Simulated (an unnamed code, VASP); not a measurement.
# Lu3Si: VASP beside the unnamed code

File INCAR:

```
SYSTEM = Lu3Si
ALGO     = Fast           ! electronic algorithm
EDIFF    = 1E-6           ! SCF threshold, eV
ENCUT    = 520            ! plane-wave cutoff, eV
GGA      = PS             ! functional
ISIF     = 2              ! what is computed and relaxed
ISMEAR   = 0              ! smearing method
LASPH    = .True.         ! aspherical terms in the spheres
LCHARG   = .False.        ! write CHGCAR
LREAL    = .False.        ! projectors in reciprocal space
LWAVE    = .False.        ! write WAVECAR
NBANDS   = 48             ! bands
NELM     = 80             ! most SCF steps
PREC     = Accurate       ! precision mode
SIGMA    = 0.05           ! smearing width, eV
```

KPOINTS

```
k-points
0
Gamma
  8 8 8
  0 0 0
```

POSCAR

```
Lu3Si
1.0
    4.4434318115      0.0000000000      0.0000000000
    0.0000000000      4.5767347658      0.0000000000
    0.0000000000      0.0000000000      4.4434318115
Lu Si
3 1
Direct
    0.0000000000      0.5000000000      0.5000000000
    0.5000000000      0.5000000000      0.0000000000
    0.5000000000      0.0000000000      0.5000000000
    0.0000000000      0.0000000000      0.0000000000
```

Input for the unnamed code:

```yaml
crystal:
  lattice:
    - [4.4434318115, 0.0, 0.0]
    - [0.0, 4.5767347658, 0.0]
    - [0.0, 0.0, 4.4434318115]
  atoms:
    - { symbol: Lu, position: [0.0, 0.5, 0.5] }
    - { symbol: Lu, position: [0.5, 0.5, 0.0] }
    - { symbol: Lu, position: [0.5, 0.0, 0.5] }
    - { symbol: Si, position: [0.0, 0.0, 0.0] }
basis:
  ecutwfc: 420
  ecutrho_ratio: 4
kpoints:
  mp_grid: { grid: [8, 8, 8] }
hamiltonian:
  xc: pbesol
scf:
  occupations: { method: gaussian, width: 0.05 }
output:
  forces: true
  stress: true
  eigenvalues: true
```

Change from the starting cell: strain e2 = +0.03, atoms carried along.

Alike in both runs: task single point; functional PBEsol; k mesh 8 × 8 × 8; occupations gaussian, width 0.05 eV; no spin polarisation.

|  | VASP | unnamed code |
| --- | --- | --- |
| version | VASP 6.6.1 | unnamed code |
| potentials or method | VASP PAW PBE potentials, release 64 (Lu, Si) | scalar-relativistic, plane waves, PAW |
| plane-wave cutoff (eV) | 520 | 420 |
| valence electrons in the cell | 79 | 79 |

The unnamed code gave:

- gap on the k mesh at the Fermi level (eV): none
- pressure (GPa): -2.0
- traceless stress, the component that is largest in VASP (GPa): -1.14

Problem. Estimate VASP's values.

Solution. gap on the k mesh at the Fermi level (eV): none; pressure (GPa): -1.7; traceless stress, the component that is largest in VASP (GPa): -1.15.

VASP's potentials were made for PBE, not for PBEsol. A gap of «none» marks a metal or a gap that the smearing closes.

Spin-orbit coupling is off throughout.
